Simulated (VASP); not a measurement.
# RbNa2 (Fm-3m) in VASP: a series of runs, part 2 of 2

VASP 6.6.1.

**3. Single point, PBE**

This run uses another cell than the first one, of 66.41 Å³/atom.

The input, INCAR:

```
PREC     = Accurate       # precision mode
ENCUT    = 500            # plane-wave cutoff, eV
EDIFF    = 1E-6           # SCF threshold, eV
ISMEAR   = 0              # smearing method
SIGMA    = 0.1            # smearing width, eV
LREAL    = False          # projectors in reciprocal space
LASPH    = True           # aspherical terms in the spheres
NELM     = 120            # most SCF steps
ALGO     = Normal         # electronic algorithm
ISIF     = 2              # what is computed and relaxed
LWAVE    = False          # write WAVECAR
LCHARG   = False          # write CHGCAR
GGA      = PE             # functional
NBANDS   = 18             # bands
GGA_COMPAT= False
```

The input, KPOINTS:

```
regular mesh
0
Gamma
  10 10 10
```

The input, POSCAR:

```
RbNa2
1.0
    0.0000000000      4.6355990902      4.6355990902
    4.6355990902      0.0000000000      4.6355990902
    4.6355990902      4.6355990902      0.0000000000
Rb Na
1 2
Direct
    0.5000000000      0.5000000000      0.5000000000
    0.7500000000      0.7500000000      0.7500000000
    0.2500000000      0.2500000000      0.2500000000
```

Potentials or basis: VASP PAW PBE potentials, release 64 (Rb_sv, Na_pv).

Run with:

```sh
> cat potpaw_PBE.64/Rb_sv/POTCAR potpaw_PBE.64/Na_pv/POTCAR > POTCAR
> mpirun -np 1 vasp_std > vasp.out
```

OUTCAR:

```text
PREC = Accurate
   ENCUT = 500
   EDIFF = 1E-6
   ISMEAR = 0
   LREAL = False
   LASPH = True
   NELM = 120
   ISIF = 2
   GGA = PE

 ion  position               nearest neighbor table
   1  0.500  0.500  0.500-   2 4.01   3 4.01   3 4.01   3 4.01   3 4.01   2 4.01   2 4.01   2 4.01

   2  0.750  0.750  0.750-   1 4.01   1 4.01   1 4.01   1 4.01
   3  0.250  0.250  0.250-   1 4.01   1 4.01   1 4.01   1 4.01

  LATTYP: Found a face centered cubic cell.
 ALAT       =     9.2711981804

  Lattice vectors:

 A1 = (   0.0000000000,   4.6355990902,   4.6355990902)
 A2 = (   4.6355990902,   0.0000000000,   4.6355990902)
 A3 = (   4.6355990902,   4.6355990902,   0.0000000000)

Analysis of symmetry for initial positions (statically):
=====================================================================
 Subroutine PRICEL returns:
 Original cell was already a primitive cell.

 Routine SETGRP: Setting up the symmetry group for a
 face centered cubic supercell.

 Subroutine GETGRP returns: Found 48 space group operations
 (whereof 48 operations were pure point group operations)
 out of a pool of 48 trial point group operations.

[... 164 lines left out ...]
 E-fermi :  -0.3966     XC(G=0):  -5.4839

 val. band max:       -0.4136672742   @ k =  -0.4000   0.4000   0.2000
 cond. band min:      -0.3891289353   @ k =  -0.3000   0.2000   0.0000
 fundamental gap:      0.0245383389
 Fermi energy:        -0.3966192359

 k-point     1 :       0.0000    0.0000    0.0000
  band No.  band energies     occupation
      1     -29.1198      2.00000
      2     -25.7978      2.00000
      3     -25.7978      2.00000
      4     -25.7978      2.00000
      5     -25.7966      2.00000
      6     -25.7966      2.00000
[... 481 lines left out ...]
      5     -25.7966      2.00000
      6     -25.7965      2.00000
[... 10 lines left out ...]
     17       3.2874      0.00000
     18       3.5282      0.00000

 [... further k-points ...]

------------------------ aborting loop because EDIFF is reached ----------------------------------------

  FORCE on cell =-STRESS in cart. coord.  units (eV):
  Direction    XX          YY          ZZ          XY          YZ          ZX
  --------------------------------------------------------------------------------------
  -------------------------------------------------------------------------------------
  Total       -0.0054846     -0.0054846     -0.0054846      0.0000000      0.0000000     -0.0000000
  in kB       -0.0441072     -0.0441072     -0.0441072      0.0000000      0.0000000     -0.0000000
  external PRESSURE =      -0.0441072 kB  Pullay stress =       0.0000000 kB

 VOLUME and BASIS-vectors are now :
 -----------------------------------------------------------------------------
  energy-cutoff  :      500.00
  volume of cell :      199.23
      direct lattice vectors                 reciprocal lattice vectors
     0.000000000  4.635599090  4.635599090    -0.107860924  0.107860924  0.107860924
     4.635599090  0.000000000  4.635599090     0.107860924 -0.107860924  0.107860924
     4.635599090  4.635599090  0.000000000     0.107860924  0.107860924 -0.107860924

 POSITION                                       TOTAL-FORCE (eV/Angst)
 -----------------------------------------------------------------------------------
      4.63560      4.63560      4.63560        -0.000000      0.000000     -0.000000
      6.95340      6.95340      6.95340        -0.000000     -0.000000     -0.000000
      2.31780      2.31780      2.31780         0.000000      0.000000      0.000000
 -----------------------------------------------------------------------------------
    total drift:                               -0.000000      0.000000      0.000000

  FREE ENERGIE OF THE ION-ELECTRON SYSTEM (eV)
  ---------------------------------------------------
  free  energy   TOTEN  =        -2.8827918510 eV

  energy  without entropy=       -2.8709704417  energy(sigma->0) =       -2.87688115
```

OSZICAR:

```text
N       E                     dE             d eps       ncg     rms          rms(c)
DAV:   1     0.161101136010E+03    0.16110E+03   -0.10495E+04  1964   0.988E+02
DAV:   2     0.117555255392E+02   -0.14935E+03   -0.14709E+03  1800   0.270E+02
DAV:   3    -0.249471744011E+01   -0.14250E+02   -0.14089E+02  2648   0.829E+01
DAV:   4    -0.287724576851E+01   -0.38253E+00   -0.38127E+00  2370   0.114E+01
DAV:   5    -0.288651141579E+01   -0.92656E-02   -0.92643E-02  2650   0.126E+00    0.206E+00
DAV:   6    -0.288423056418E+01    0.22809E-02   -0.54758E-03  2412   0.445E-01    0.124E+00
DAV:   7    -0.288278145910E+01    0.14491E-02   -0.93922E-03  2256   0.436E-01    0.715E-02
DAV:   8    -0.288278467293E+01   -0.32138E-05   -0.10328E-03  2326   0.197E-01    0.238E-02
DAV:   9    -0.288278928014E+01   -0.46072E-05   -0.36758E-05  2486   0.383E-02    0.123E-02
DAV:  10    -0.288279138629E+01   -0.21062E-05   -0.74737E-06  2304   0.288E-02    0.322E-03
DAV:  11    -0.288279185101E+01   -0.46472E-06   -0.78955E-07  1494   0.728E-03
   1 F= -.28827919E+01 E0= -.28768811E+01  d E =-.118214E-01
```

stdout:

```text
POSCAR found type information on POSCAR RbNa
 POSCAR found :  2 types and       3 ions
 scaLAPACK will be used
 LDA part: xc-table for (Slater+PW92), standard interpolation
 POSCAR, INCAR and KPOINTS ok, starting setup
 FFT: planning ... GRIDC
 FFT: planning ... GRID_SOFT
 FFT: planning ... GRID
 WAVECAR not read
 entering main loop
```

It took 2 min on 1 thread of Intel Xeon (Emerald Rapids), shared host; peak memory 0.39 GiB.

Results:

```
Free energy            : -2.8828 eV
Pressure               : 0.0 GPa
Band gap on the k mesh : zero (an odd number of electrons rules out a gap without spin polarisation)
```

Levels at points of the mesh, in eV from the Fermi level:
```
           k point  band 8  band 9  band 10  band 11  band 12  band 13  band 14  band 15
(0.00, 0.00, 0.00)  -12.82  -12.82   -12.82    -2.26     1.75     1.75     1.75     2.81
(0.50, 0.00, 0.00)  -12.83  -12.82   -12.82    -1.04    -0.69     1.84     1.84     2.56
(0.50, 0.50, 0.00)  -12.83  -12.83   -12.83    -0.55    -0.23     0.47     1.39     1.39
```

**4. Relaxation of cell and atoms, PBE**

The input, INCAR:

```
SYSTEM = RbNa2
PREC = Accurate ; ENCUT = 500
EDIFF = 1E-7 ; ISMEAR = 0
SIGMA = 0.1 ; LREAL = .False.
LASPH = .True. ; NELM = 120
ALGO = Normal ; ISIF = 3
LWAVE = .False. ; LCHARG = .False.
GGA = PE ; IBRION = 2
NSW = 90 ; EDIFFG = -0.04
GGA_COMPAT = .False. ; NELMIN = 4
```

The input, KPOINTS:

```
regular mesh
0
Gamma
  4 4 4
  0 0 0
```

The input, POSCAR:

```
RbNa2
1.0
    0.0000000000      3.4260417800      3.4260417800
    3.4260417800      0.0000000000      3.4260417800
    3.4260417800      3.4260417800      0.0000000000
Rb Na
1 2
Direct
    0.5000000000      0.5000000000      0.5000000000
    0.7500000000      0.7500000000      0.7500000000
    0.2500000000      0.2500000000      0.2500000000
```

Potentials or basis: VASP PAW PBE potentials, release 64 (Rb_sv, Na_pv).

Run with:

```sh
> cat potpaw_PBE.64/Rb_sv/POTCAR potpaw_PBE.64/Na_pv/POTCAR > POTCAR
> mpirun -np 1 vasp_std > vasp.out
```

OUTCAR:

```text
SYSTEM = RbNa2
   PREC = Accurate
   ENCUT = 500
   EDIFF = 1E-7
   ISMEAR = 0
   LREAL = .False.
   LASPH = .True.
   NELM = 120
   ISIF = 3
   GGA = PE
   IBRION = 2
   NSW = 90
   EDIFFG = -0.04
   NELMIN = 4

 ion  position               nearest neighbor table
   1  0.500  0.500  0.500-   3 2.97   3 2.97   3 2.97   2 2.97   3 2.97   2 2.97   2 2.97   2 2.97

   2  0.750  0.750  0.750-   1 2.97   1 2.97   1 2.97   1 2.97
   3  0.250  0.250  0.250-   1 2.97   1 2.97   1 2.97   1 2.97

  LATTYP: Found a face centered cubic cell.
 ALAT       =     6.8520835600

  Lattice vectors:

 A1 = (   0.0000000000,   3.4260417800,   3.4260417800)
 A2 = (   3.4260417800,   0.0000000000,   3.4260417800)
 A3 = (   3.4260417800,   3.4260417800,   0.0000000000)

Analysis of symmetry for initial positions (statically):
=====================================================================
 Subroutine PRICEL returns:
 Original cell was already a primitive cell.

 Routine SETGRP: Setting up the symmetry group for a
 face centered cubic supercell.

 Subroutine GETGRP returns: Found 48 space group operations
 (whereof 48 operations were pure point group operations)
 out of a pool of 48 trial point group operations.

The static configuration has the point symmetry O_h .

Analysis of symmetry for dynamics (positions and initial velocities):
=====================================================================
 Subroutine PRICEL returns:
[... 215 lines left out ...]
--------------------------------------- Ionic step        3  -------------------------------------------

 number of electron      22.9999936 magnetization

 E-fermi :   0.3133     XC(G=0):  -6.2644

 val. band max:        0.2453975360   @ k =  -0.2500   0.5000   0.2500
 cond. band min:       0.5074291742   @ k =  -0.2500   0.5000   0.2500
 fundamental gap:      0.2620316382
 Fermi energy:         0.3132779948

 k-point     1 :       0.0000    0.0000    0.0000
  band No.  band energies     occupation
      1     -28.3137      2.00000
      2     -24.9197      2.00000
      3     -24.9197      2.00000
      4     -24.9197      2.00000
      5     -24.9151      2.00000
      6     -24.9151      2.00000
      7     -24.9151      2.00000
      8     -12.4434      2.00000
      9     -12.4434      2.00000
     10     -12.4434      2.00000
     11      -2.3718      2.00000
     12       2.2117      0.00000
     13       2.2117      0.00000
     14       2.2117      0.00000
[... 235 lines left out ...]
--------------------------------------- Ionic step        6  -------------------------------------------

 number of electron      22.9999902 magnetization

 Free energy of the ion-electron system (eV)
  ---------------------------------------------------
  ext. energy  EPLUGINS =         0.00000000
  ---------------------------------------------------
  free energy    TOTEN  =        -2.79418270 eV

  energy without entropy =       -2.77718707  energy(sigma->0) =       -2.78568489

 E-fermi :  -0.3758     XC(G=0):  -5.6054

 val. band max:       -0.4399582025   @ k =   0.5000   0.2500   0.0000
 cond. band min:      -0.1393197556   @ k =  -0.2500   0.2500   0.0000
 fundamental gap:      0.3006384469
 Fermi energy:        -0.3757818053

 k-point     1 :       0.0000    0.0000    0.0000
  band No.  band energies     occupation
      1     -29.0021      2.00000
      2     -25.6477      2.00000
      3     -25.6477      2.00000
      4     -25.6477      2.00000
      5     -25.6457      2.00000
      6     -25.6457      2.00000
      7     -25.6457      2.00000
      8     -13.1080      2.00000
      9     -13.1080      2.00000
     10     -13.1080      2.00000
     11      -2.6185      2.00000
     12       1.4816      0.00000
     13       1.4816      0.00000
     14       1.4816      0.00000
[... 155 lines left out ...]
  FREE ENERGIE OF THE ION-ELECTRON SYSTEM (eV)
  ---------------------------------------------------
  free  energy   TOTEN  =        -2.7941827009 eV

  energy  without entropy=       -2.7771870739  energy(sigma->0) =       -2.78568489

 reached required accuracy - stopping structural energy minimisation
```

OSZICAR:

```text
N       E                     dE             d eps       ncg     rms          rms(c)
DAV:   1     0.189801326780E+03    0.18980E+03   -0.12011E+04   240   0.155E+03
DAV:   2     0.139181339212E+02   -0.17588E+03   -0.17418E+03   247   0.379E+02
DAV:   3    -0.155566592932E+00   -0.14074E+02   -0.14041E+02   431   0.110E+02
[... 78 lines left out ...]
DAV:   7    -0.279418204615E+01   -0.37734E-05   -0.27343E-05   282   0.456E-02    0.323E-03
DAV:   8    -0.279418212788E+01   -0.81727E-07   -0.22429E-06   318   0.946E-03    0.283E-03
DAV:   9    -0.279418304824E+01   -0.92036E-06   -0.69752E-07   303   0.124E-02    0.753E-04
DAV:  10    -0.279418268087E+01    0.36737E-06   -0.13293E-07   134   0.540E-03    0.328E-04
DAV:  11    -0.279418270089E+01   -0.20016E-07   -0.61888E-09   120   0.624E-04
   6 F= -.27941827E+01 E0= -.27856849E+01  d E =-.249368E+01
```

CONTCAR:

```text
RbNa2
   1.00000000000000
     0.0000000000000000    4.5572777396111759    4.5572777396111759
     4.5572777396111768    0.0000000000000000    4.5572777396111759
     4.5572777396111768    4.5572777396111759   -0.0000000000000000
  Rb              Na
     1     2
Direct
     0.5000000000000000    0.5000000000000000    0.5000000000000000
     0.7500000000000000    0.7500000000000000    0.7500000000000000
     0.2500000000000000    0.2500000000000000    0.2500000000000000

  0.00000000E+00  0.00000000E+00  0.00000000E+00
  0.00000000E+00  0.00000000E+00  0.00000000E+00
  0.00000000E+00  0.00000000E+00  0.00000000E+00
```

It took 54 s on 1 thread of Intel Xeon 8481C, shared host; peak memory 0.21 GiB.

Results:

```
Free energy                           : -2.7942 eV
Relaxed volume                        : 63.10 Å³/atom
Relaxed cell                          : a = 6.445 Å, b = 6.445 Å, c = 6.445 Å, α = 60.00°, β = 60.00°, γ = 60.00°
Space group after relaxing (to 0.1 Å) : Fm-3m (No. 225)
Energy gained by relaxing             : 831.2 meV/atom
Ionic steps                           : 6
Pressure after relaxing               : 0.0 GPa
Band gap on the k mesh                : zero (an odd number of electrons rules out a gap without spin polarisation)
```

Step by step:
| step | energy change (eV) | largest force (eV/Å) | pressure (GPa) | volume (Å³) |
| --- | --- | --- | --- | --- |
| 1 | 0.0000 | 0.0000 | 13.67 | 80.43 |
| 2 | -1.5790 | 0.0000 | 4.99 | 110.11 |
| 3 | -2.2811 | 0.0000 | 1.73 | 146.24 |
| 4 | -2.2369 | 0.0000 | -1.70 | 240.59 |
| 5 | -2.4807 | 0.0000 | 0.37 | 178.61 |
| 6 | -2.4937 | 0.0000 | 0.03 | 189.30 |

Final structure:
```xyz
3
Lattice="0.0000 4.5573 4.5573 4.5573 0.0000 4.5573 4.5573 4.5573 0.0000" Properties=species:S:1:pos:R:3 pbc="T T T"
Rb    4.5573    4.5573    4.5573
Na    6.8359    6.8359    6.8359
Na    2.2786    2.2786    2.2786
```

Caveat: the k points lie up to 0.30 Å⁻¹ apart in the final cell, too coarse for converged energies and pressures of a metal; the volume moved by over 15 % at a fixed basis, so the end points are rough.

**5. Summary**

| task | cell | k mesh | gap on the mesh (eV) | pressure (GPa) |
| --- | --- | --- | --- | --- |
| single point | a = 4.845 Å, angles 60.0°, 3 atoms | 4 × 4 × 4 | none | 13.7 |
| single point | a = 6.556 Å, angles 60.0°, 3 atoms | 10 × 10 × 10 | none | 0.0 |
| relaxation of cell and atoms | relaxed from a = 4.845 Å, angles 60.0°, 3 atoms | 4 × 4 × 4 | none | 0.0 |

Alike in all rows: level PBE; potentials or basis VASP PAW PBE potentials, release 64 (Rb_sv, Na_pv); no spin polarisation; cutoff (eV) 500; smearing gaussian 0.1 eV.

Caveats: some runs use coarse meshes; the volume moved by over 15 % at a fixed basis, so the end points are rough (at least some runs).

Total energies depend on the potentials used, so only differences within one code and one set of settings carry meaning.

The gap in the log of VASP goes by the Fermi energy; the results here count the filled bands.